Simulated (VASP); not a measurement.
Here is a VASP 6.6.1 calculation.

File INCAR:

```
SYSTEM = Sc2AlN2
PREC = Accurate
ENCUT = 600
EDIFF = 1E-7
ISMEAR = 0
SIGMA = 0.1
LREAL = .False.
LASPH = .True.
NELM = 80
ALGO = Normal
ISIF = 4
LWAVE = .False.
LCHARG = .False.
GGA = PE
IBRION = 2
NSW = 50
EDIFFG = -0.01
```

The input KPOINTS:

```
regular mesh
0
Gamma
  14 14 14
  0 0 0
```

Contents of POSCAR:

```
Sc2AlN2
1.0
   -1.6540710246      1.6540710246      6.2893584245
    1.6540710246     -1.6540710246      6.2893584245
    1.6540710246      1.6540710246     -6.2893584245
Sc Al N
2 1 2
Direct
    0.6621389399      0.6621389399      0.0000000000
    0.3378610601      0.3378610601      0.0000000000
    0.0000000000      0.0000000000      0.0000000000
    0.8392656565      0.8392656565      0.0000000000
    0.1607343435      0.1607343435      0.0000000000
```

Potentials or basis: VASP PAW PBE potentials, release 64 (Sc_sv, Al, N).

The run is started by

```console
$ cat potpaw_PBE.64/Sc_sv/POTCAR potpaw_PBE.64/Al/POTCAR potpaw_PBE.64/N/POTCAR > POTCAR
$ mpirun -np 1 vasp_std > vasp.out
```

Question: Estimate the band gap on the k mesh.

Answer: Zero (an odd number of electrons rules out a gap without spin polarisation).

Forces on the atoms (eV/Å):
```
Sc   0.000  0.000  0.003
Sc   0.000  0.000 -0.003
Al   0.000  0.000  0.000
N    0.000  0.000 -0.002
N    0.000  0.000  0.002
```

The PBE cell relaxation behind this (5 atoms in its input) took 1.8 h (wall time) on one MPI rank of Intel Xeon 8259CL. The host was shared with other jobs.
